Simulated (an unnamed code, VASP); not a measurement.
## Si: VASP beside the unnamed code

```
Si
1.0
     5.65415    0.00000    0.00000
    -2.82708    4.89664    0.00000
     0.00000    0.00000   38.39549
Si
1
Direct
  0.50000 0.50000 0.73193
```

Alike in both runs: task single point; functional PBEsol; k mesh 6 × 6 × 1; occupations gaussian, width 0.1 eV; collinear spin.

|  | VASP | unnamed code |
| --- | --- | --- |
| version | VASP 6.6.1 | unnamed code |
| potentials or method | VASP PAW PBE potentials, release 64 (Si), cutoff 400 eV | scalar-relativistic, plane waves, PAW |
| valence electrons in the cell | 4 | 4 |

```csv
,VASP,unnamed code,unnamed code less VASP
gap on the k mesh at the Fermi level (eV),none,none,-
net moment per atom (μB),2.00,2.00,0.000
size of the moment on the site where the two differ most (μB),0.56,1.87,+1.311
```

VASP's potentials were made for PBE, not for PBEsol. Site moments also hang on the region over which each program counts them. A gap of «none» marks a metal or a gap that the smearing closes. The unnamed code's warnings: stability check not made.

Time and hardware:

- unnamed code: 10 s of wall time on 4 threads of an Arm Neoverse V2, started by `dft run input.yaml --threads 4 --pin off --max-ram 8847MiB --backend cpu --events-out ev --progress --plain --runs-dir out`.

Each time is that of a single run on a shared host, so it is rough. A time includes anything else that the run computed. The unnamed code was a development build.
